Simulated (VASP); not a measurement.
Input of a VASP 6.6.1 run:

File POSCAR:

```
AgCl
1.0
    3.9166764516      0.0000000000      0.1936473103
    0.0000000000      3.9212458794      0.0000000000
   -0.2730091651      0.0000000000      5.5375287241
Ag Cl
2 2
Direct
    0.2500546113      0.2500000000      0.2500028373
    0.7499453887      0.7500000000      0.7499971627
    0.7500376354      0.7500000000      0.2499967117
    0.2499623646      0.2500000000      0.7500032883
```

Contents of INCAR.step1:

```
  PREC = Accurate
  ENCUT = 520
  ISMEAR = 0
  SIGMA = 0.01
  LREAL = F
  LASPH = T
  NELM = 80
  NBANDS = 26
  GGA = PE
  ALGO = Normal
  EDIFF = 1E-4
  LWAVE = T
  LCHARG = F
```

The input INCAR.step2:

```
  PREC = Accurate
  ENCUT = 520
  EDIFF = 1E-7
  ISMEAR = 0
  SIGMA = 0.01
  LREAL = F
  LASPH = T
  NELM = 80
  ALGO = Normal
  ISIF = 2
  LWAVE = F
  LCHARG = F
  METAGGA = R2SCAN
  LMIXTAU = T
  NBANDS = 26
  ISTART = 1
```

The input KPOINTS:

```
Automatic mesh
0
Gamma
  6 6 6
```

Potentials or basis: VASP PAW PBE potentials, release 64 (Ag, Cl).

The run is started by

```bash
$ cat potpaw_PBE.64/Ag/POTCAR potpaw_PBE.64/Cl/POTCAR > POTCAR
$ cp INCAR.step1 INCAR
$ mpirun -np 1 vasp_std > vasp.out
$ cp INCAR.step2 INCAR
$ mpirun -np 1 vasp_std > vasp.out
```

(1) Estimate the band gap on the k mesh.

(2) Predict the pressure.

## Answers

(1) 1.42 eV.

(2) -0.1 GPa.

Caveat: the PAW data sets were made with another functional, which shifts forces and pressure a little.

The r2SCAN single point behind this (4 atoms in its input) needed 4.4 min on one MPI rank of Intel Xeon 6975P-C (Granite Rapids). The host was shared with other jobs, which can slow a run.
